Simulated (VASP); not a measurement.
# CoSi2 (MoSi2 type) (I4/mmm) in VASP: a series of runs

CoSi2 (MoSi2 type) is run at these levels: PBE; tasks: single point.

All numbers are computed with VASP 6.6.1; they aren't measurements. Logs are shortened: lines on timing, memory, paths and dates and some standing lists are left out, and cuts for length are marked.

### Step 1. The cell of the first run

Symmetry: I4/mmm, No. 139, tetragonal system. The conventional cell has a = 3.202 Å, b = 3.202 Å, c = 7.041 Å, α = 90.00°, β = 90.00°, γ = 90.00°. Co (site symmetry 4/mmm) has 10 Si at 2.36 to 2.55 Å and 4 Co at 3.20 Å within 3.3 Å. Si (site symmetry 4mm) has 9 Si at 2.33 to 3.20 Å and 5 Co at 2.36 to 2.55 Å within 3.3 Å.

### Step 2. Single point, PBE

POSCAR reads:

```
CoSi2
1.0
   -1.6011524492      1.6011524492      3.5206903003
    1.6011524492     -1.6011524492      3.5206903003
    1.6011524492      1.6011524492     -3.5206903003
Co Si
1 2
Direct
    0.0000000000      0.0000000000      0.0000000000
    0.3345954708      0.3345954708      0.0000000000
   -0.3345954708     -0.3345954708      0.0000000000
```

INCAR.step1 reads:

```
SYSTEM = CoSi2
  ALGO = Normal
  EDIFF = 1E-6
  ENCUT = 520
  GGA = PE
  ISIF = 2
  ISMEAR = -1
  LASPH = .TRUE.
  LCHARG = .TRUE.
  LMAXMIX = 4
  LREAL = .FALSE.
  LWAVE = .FALSE.
  NBANDS = 16
  NELM = 80
  PREC = Accurate
  SIGMA = 0.05
```

KPOINTS.step1 reads:

```
k-points
0
G
  14 14 14
  0 0 0
```

INCAR.step2 reads:

```
SYSTEM = CoSi2
  ALGO = Normal
  EDIFF = 1E-6
  ENCUT = 520
  GGA = PE
  ICHARG = 11
  ISIF = 2
  ISMEAR = -5
  LASPH = .TRUE.
  LCHARG = .FALSE.
  LMAXMIX = 4
  LORBIT = 11
  LREAL = .FALSE.
  LWAVE = .FALSE.
  NBANDS = 16
  NEDOS = 2001
  NELM = 80
  PREC = Accurate
  SIGMA = 0.05
```

KPOINTS.step2 reads:

```
k-points
0
G
  21 21 21
  0 0 0
```

Potentials or basis: VASP PAW PBE potentials, release 64 (Co, Si).

Started as:

```
$ cat potpaw_PBE.64/Co/POTCAR potpaw_PBE.64/Si/POTCAR > POTCAR
$ cp INCAR.step1 INCAR
$ cp KPOINTS.step1 KPOINTS
$ mpirun -np 1 vasp_std > vasp.out
$ cp INCAR.step2 INCAR
$ cp KPOINTS.step2 KPOINTS
$ mpirun -np 1 vasp_std > vasp.out
```

OUTCAR:

```text
SYSTEM = CoSi2
   EDIFF = 1E-6
   ENCUT = 520
   GGA = PE
   ICHARG = 11
   ISIF = 2
   ISMEAR = -5
   LASPH = .TRUE.
   LORBIT = 11
   LREAL = .FALSE.
   NELM = 80
   PREC = Accurate

 ion  position               nearest neighbor table
   1  0.000  0.000  0.000-   2 2.36   3 2.36   3 2.55   2 2.55   3 2.55   3 2.55   3 2.55   2 2.55
                             2 2.55   2 2.55
   2  0.335  0.335  0.000-   3 2.33   1 2.36   1 2.55   1 2.55   1 2.55   1 2.55   3 2.56   3 2.56
                             3 2.56   3 2.56
   3  0.665  0.665  0.000-   2 2.33   1 2.36   1 2.55   1 2.55   1 2.55   1 2.55   2 2.56   2 2.56
                             2 2.56   2 2.56

  LATTYP: Found a body centered tetragonal cell.
 ALAT       =     3.2023048984
 C/A-ratio  =     2.1988476501

  Lattice vectors:

 A1 = (  -1.6011524492,   1.6011524492,   3.5206903003)
 A2 = (   1.6011524492,  -1.6011524492,   3.5206903003)
 A3 = (   1.6011524492,   1.6011524492,  -3.5206903003)

Analysis of symmetry for initial positions (statically):
=====================================================================
 Subroutine PRICEL returns:
 Original cell was already a primitive cell.

 Routine SETGRP: Setting up the symmetry group for a
 body centered tetragonal supercell.

 Subroutine GETGRP returns: Found 16 space group operations
 (whereof 16 operations were pure point group operations)
 out of a pool of 16 trial point group operations.

The static configuration has the point symmetry D_4h.

Analysis of symmetry for dynamics (positions and initial velocities):
=====================================================================
 Subroutine PRICEL returns:
 Original cell was already a primitive cell.

 Routine SETGRP: Setting up the symmetry group for a
 body centered tetragonal supercell.

 Subroutine GETGRP returns: Found 16 space group operations
 (whereof 16 operations were pure point group operations)
 out of a pool of 16 trial point group operations.

The dynamic configuration has the point symmetry D_4h.

 Subroutine INISYM returns: Found 16 space group operations
 (whereof 16 operations are pure point group operations),
 and found     1 'primitive' translations

----------------------------------------------------------------------------------------

                                     Primitive cell

  volume of cell :      36.1038

  direct lattice vectors                    reciprocal lattice vectors
    -1.601152449  1.601152449  3.520690300     0.000000000  0.312275074  0.142017604
[... 101 lines left out ...]
   NELECT =      17.0000    total number of electrons
   NUPDOWN=      -1.0000    fix difference up-down
   EMIN   =  10.00;   EMAX   =-10.00  energy-range for DOS
   EFERMI =   0.00;   METHOD = LEGACY
   ISMEAR =    -5;   SIGMA  =   0.05  broadening in eV -4-tet -1-fermi 0-gaus
   EFERMI_NEDOS =   21; number of points for ismear=-14 and -15
   IALGO  =     38    algorithm
   IMIX   =      4    mixing-type and parameters
     AMIX     =   0.40;   BMIX     =  1.00
     AMIX_MAG =   1.60;   BMIX_MAG =  1.00
  volume/ion in A,a.u.               =      12.03        81.21
  Fermi-wavevector in a.u.,A,eV,Ry     =   1.273621  2.406794 22.070139  1.622109
  Thomas-Fermi vector in A             =   2.406434
   LORBIT       =     11    0 simple, 1 ext, 2 COOP (PROOUT), +10 PAW based schemes
   GGA     = PE    functional components
   LHFCALC =     F    Hartree Fock is set to
   AEXX    =    0.0000 exact exchange contribution
   IVDW    =     0    specifies the selected vdW correction
   LEPSILON=     F    determine dielectric tensor
   LRPA    =     F    only Hartree local field effects (RPA)
 non-spin polarized calculation
 Fermi weights with tetrahedron method with Bloechl corrections
  energy-cutoff  :      520.00
  volume of cell :       36.10
 maximum number of plane-waves:       989

 number of electron      16.9999999 magnetization

 Free energy of the ion-electron system (eV)
  ---------------------------------------------------
  ext. energy  EPLUGINS =         0.00000000
  ---------------------------------------------------
  free energy    TOTEN  =       -18.23388661 eV

  energy without entropy =      -18.23388661  energy(sigma->0) =      -18.23388661

 E-fermi :  11.8295     XC(G=0): -12.2094

 val. band max:       11.8871843011   @ k =  -0.1905  -0.1905   0.1429
 cond. band min:      11.7575834365   @ k =  -0.3333   0.2381   0.0476
 fundamental gap:     -0.1296008647
 Fermi energy:        11.8294917499

 k-point     1 :       0.0000    0.0000    0.0000
  band No.  band energies     occupation
      1      -2.8023      2.00000
      2       6.0376      2.00000
      3       8.5485      2.00000
      4       8.5486      2.00000
      5       9.0888      2.00000
      6       9.3374      2.00000
[... 433 lines left out ...]
      3       6.5184      2.00000
      4       7.5646      2.00000
      5       8.8735      2.00000
      6       9.0667      2.00000
[... 8 lines left out ...]
     15      19.4089      0.00000
     16      21.5635      0.00000

 [... further k-points ...]

------------------------ aborting loop because EDIFF is reached ----------------------------------------

  FORCE on cell =-STRESS in cart. coord.  units (eV):
  Direction    XX          YY          ZZ          XY          YZ          ZX
  --------------------------------------------------------------------------------------
  -------------------------------------------------------------------------------------
  Total       -0.0056815     -0.0056815      0.0150575      0.0000000      0.0000000      0.0000000
  in kB       -0.2521271     -0.2521271      0.6682059      0.0000000      0.0000000      0.0000000
  external PRESSURE =       0.0546505 kB  Pullay stress =       0.0000000 kB

 VOLUME and BASIS-vectors are now :
 -----------------------------------------------------------------------------
  energy-cutoff  :      520.00
  volume of cell :       36.10
      direct lattice vectors                 reciprocal lattice vectors
    -1.601152449  1.601152449  3.520690300     0.000000000  0.312275074  0.142017604
     1.601152449 -1.601152449  3.520690300     0.312275074  0.000000000  0.142017604
     1.601152449  1.601152449 -3.520690300     0.312275074  0.312275074  0.000000000

 POSITION                                       TOTAL-FORCE (eV/Angst)
 -----------------------------------------------------------------------------------
      0.00000      0.00000      0.00000         0.000000      0.000000      0.000000
      0.00000      0.00000      2.35601         0.000000      0.000000      0.001371
      0.00000      0.00000      4.68537        -0.000000     -0.000000     -0.001371
 -----------------------------------------------------------------------------------
    total drift:                               -0.000000     -0.000000      0.000000

  FREE ENERGIE OF THE ION-ELECTRON SYSTEM (eV)
  ---------------------------------------------------
  free  energy   TOTEN  =       -18.2338866134 eV

  energy  without entropy=      -18.2338866134  energy(sigma->0) =      -18.23388661

 total charge

# of ion       s       p       d       tot
------------------------------------------
    1        0.416   0.530   7.517   8.463
    2        0.744   0.867   0.000   1.611
    3        0.744   0.867   0.000   1.611
--------------------------------------------------
tot          1.903   2.264   7.517  11.684
```

OUTCAR.step1:

```text
SYSTEM = CoSi2
   EDIFF = 1E-6
   ENCUT = 520
   GGA = PE
   ISIF = 2
[... 685 lines left out ...]
      0.00000      0.00000      0.00000         0.000000      0.000000     -0.000000
      0.00000      0.00000      2.35601         0.000000      0.000000      0.003359
      0.00000      0.00000      4.68537        -0.000000     -0.000000     -0.003359
 -----------------------------------------------------------------------------------
    total drift:                                0.000000     -0.000000     -0.000000

  FREE ENERGIE OF THE ION-ELECTRON SYSTEM (eV)
  ---------------------------------------------------
  free  energy   TOTEN  =       -18.2374321866 eV

  energy  without entropy=      -18.2287657641  energy(sigma->0) =      -18.23309898
```

It took 4.2 min on 1 thread of AMD EPYC 9R45 (Zen 5), shared host; peak memory 0.47 GiB.

What came out:

```yaml
Valence_electrons_inside_the_program's_atomic_spheres: Co 8.46; Si 1.61
```

Levels at points of the mesh, in eV from the Fermi level:
| k point | band 6 | band 7 | band 8 | band 9 | band 10 | band 11 | band 12 | band 13 |
| --- | --- | --- | --- | --- | --- | --- | --- | --- |
| (0.00, 0.00, 0.00) | -2.49 | -1.75 | 0.48 | 2.11 | 2.11 | 2.14 | 2.28 | 2.28 |

Caveat: the run has no spin polarisation; tetrahedron occupations give inexact forces and stress in metals. Spin polarisation is off, so any magnetic state and its effect on volume and gap are missing.

### Step 3. Single point, PBE (12.03 Å³/atom)

POSCAR is that of step 2.

INCAR.step1 reads:

```
ALGO     = Normal         # electronic algorithm
EDIFF    = 1E-6           # SCF threshold, eV
ENCUT    = 520            # plane-wave cutoff, eV
GGA      = PE             # functional
ISIF     = 2              # what is computed and relaxed
ISMEAR   = -1             # smearing method
LASPH    = T              # aspherical terms in the spheres
LCHARG   = T              # write CHGCAR
LMAXMIX  = 4              # l up to which the mixer works
LREAL    = F              # projectors in reciprocal space
LWAVE    = F              # write WAVECAR
NBANDS   = 16             # bands
NELM     = 60             # most SCF steps
PREC     = Accurate       # precision mode
SIGMA    = 0.05           # smearing width, eV
```

KPOINTS.step1 reads:

```
k-points
0
Gamma
  14 14 14
```

INCAR.step2 reads:

```
ALGO     = Normal         # electronic algorithm
EDIFF    = 1E-6           # SCF threshold, eV
ENCUT    = 520            # plane-wave cutoff, eV
GGA      = PE             # functional
ICHARG   = 11             # starting density
ISIF     = 2              # what is computed and relaxed
ISMEAR   = -5             # smearing method
LASPH    = T              # aspherical terms in the spheres
LCHARG   = F              # write CHGCAR
LMAXMIX  = 4              # l up to which the mixer works
LORBIT   = 11             # projections on sites
LREAL    = F              # projectors in reciprocal space
LWAVE    = F              # write WAVECAR
NEDOS    = 2001           # points of the DOS
NELM     = 60             # most SCF steps
PREC     = Accurate       # precision mode
SIGMA    = 0.05           # smearing width, eV
```

KPOINTS.step2 reads:

```
k-points
0
Gamma
  21 21 21
```

Potentials or basis: VASP PAW PBE potentials, release 64 (Co, Si).

Started as:

```
$ cat potpaw_PBE.64/Co/POTCAR potpaw_PBE.64/Si/POTCAR > POTCAR
$ cp INCAR.step1 INCAR
$ cp KPOINTS.step1 KPOINTS
$ mpirun -np 1 vasp_std > vasp.out
$ cp INCAR.step2 INCAR
$ cp KPOINTS.step2 KPOINTS
$ mpirun -np 1 vasp_std > vasp.out
```

Run time: 3.7 min. Hardware: 1 thread of AMD EPYC 9R45 (Zen 5), shared host; peak memory 0.42 GiB.

The run converged. Its results:

```
Valence electrons inside the program's atomic spheres : Co 8.46; Si 1.61
```

Levels at points of the mesh, in eV from the Fermi level:
| k point | band 6 | band 7 | band 8 | band 9 | band 10 | band 11 | band 12 |
| --- | --- | --- | --- | --- | --- | --- | --- |
| (0.00, 0.00, 0.00) | -2.49 | -1.75 | 0.48 | 2.11 | 2.11 | 2.14 | 2.28 |

Caveat: the run has no spin polarisation; tetrahedron occupations give inexact forces and stress in metals. Spin polarisation is off, so any magnetic state and its effect on volume and gap are missing.
